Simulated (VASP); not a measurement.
Crystal: Fe2O3.

```
Fe O
1.0
     2.58480    1.49233    4.64677
    -2.58480    1.49233    4.64677
     0.00000   -2.98466    4.64677
Fe O
4 6
Direct
  0.35493 0.35493 0.35493
  0.14507 0.14507 0.14507
  0.64507 0.64507 0.64507
  0.85493 0.85493 0.85493
  0.55363 0.94637 0.25000
  0.25000 0.55363 0.94637
  0.94637 0.25000 0.55363
  0.44637 0.05363 0.75000
  0.75000 0.44637 0.05363
  0.05363 0.75000 0.44637
```

Base run:

| Property | Result |
| --- | --- |
| Program | VASP 6.6.1 |
| Functional | PBE |
| Potentials or basis | VASP PAW PBE potentials, release 64 (Fe, O) |
| Cutoff | 600 eV |
| k mesh | 4 × 4 × 4 |
| Occupations | gaussian, width 0.05 eV |
| Spin | collinear spin, antiferromagnetic start |
| Starting moments | [5.0, -5.0, 5.0, -5.0, 0.0, 0.0, 0.0, 0.0, 0.0, 0.0] μB |
| Hubbard terms | Fe d U = 4.0 eV |

Its results: band gap on the k mesh 2.16 eV (least direct gap 2.21 eV); pressure -8.1 GPa; net moment 0.00 μB per cell; site moments Fe +4.17, -4.17 (each value once); O +0.00 μB; largest force 0.122 eV/Å.

Question: The run is repeated on the same cell with these changes: k mesh from 4 × 4 × 4 to 3 × 3 × 3; moments at the start from [5.0, -5.0, 5.0, -5.0, 0.0, 0.0, 0.0, 0. to [5.0, -5.0, -5.0, 5.0, 0.0, 0.0, 0.0, 0.. What comes out?

Answer: Band gap on the k mesh 1.79 eV (least direct gap 1.93 eV); pressure -6.6 GPa; net moment 0.00 μB per cell; site moments Fe +4.24, -4.24 (each value once); O +0.00 μB; largest force 0.225 eV/Å.

Caveats: some runs use coarse meshes; the cell stands under tension (at least some runs).

A k mesh can miss the band edges.

Timing: of two timed runs behind this (PBE+U single point; inputs of 10 atoms), the shorter needed 3.1 min of wall time and the longer 5.8 min, on one MPI rank of virtual AMD Turin. Launch command: `mpirun -np 1 vasp_std > vasp.out`. The hosts were shared with other jobs, which can slow a run.
